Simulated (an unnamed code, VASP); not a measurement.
# Two plane-wave programs on Pb

```
Pb
1.0
     0.00000    2.52023    2.52023
     2.52023    0.00000    2.52023
     2.52023    2.52023    0.00000
Pb
1
Cartesian
  0.0000 0.0000 0.0000
```

Alike in both runs: functional PBE; k mesh 14 × 14 × 14; occupations fermi-dirac, width 0.08 eV; no spin polarisation.

The unnamed code relaxed the structure, and its values are those at the end. VASP's run is a single point on that final structure, the one shown.

```csv
,VASP,unnamed code
version,VASP 6.6.1,unnamed code
potentials or method,"VASP PAW PBE potentials, release 64 (Pb_d)","PAW with the unnamed code's default frozen-core files, scalar-relativistic"
plane-wave cutoff (eV),500,420
valence electrons in the cell,14,14
```

|  | VASP | unnamed code | unnamed code less VASP |
| --- | --- | --- | --- |
| pressure (GPa) | 0.0 | 0.0 | +0.05 |

Neither program's run includes spin-orbit coupling.

Time and hardware:

|  | unnamed code | VASP |
| --- | --- | --- |
| wall time | 2.4 s | not given |
| run on | 1 thread | 1 core |
| processor | Intel Xeon 6975P-C (Granite Rapids) | Intel Xeon 8259CL |
| launch command | `dft run input.yaml --threads 1 --pin off --max-ram 3584MiB --backend cpu --events-out ev --progress --plain --runs-dir out` | `mpirun -np 1 vasp_std > vasp.out` |

Each run was timed once on a shared host, so it is rough. The unnamed code's time covers its whole relaxation, of 3 steps. The unnamed code was a development build. These times show the scale of the cost.
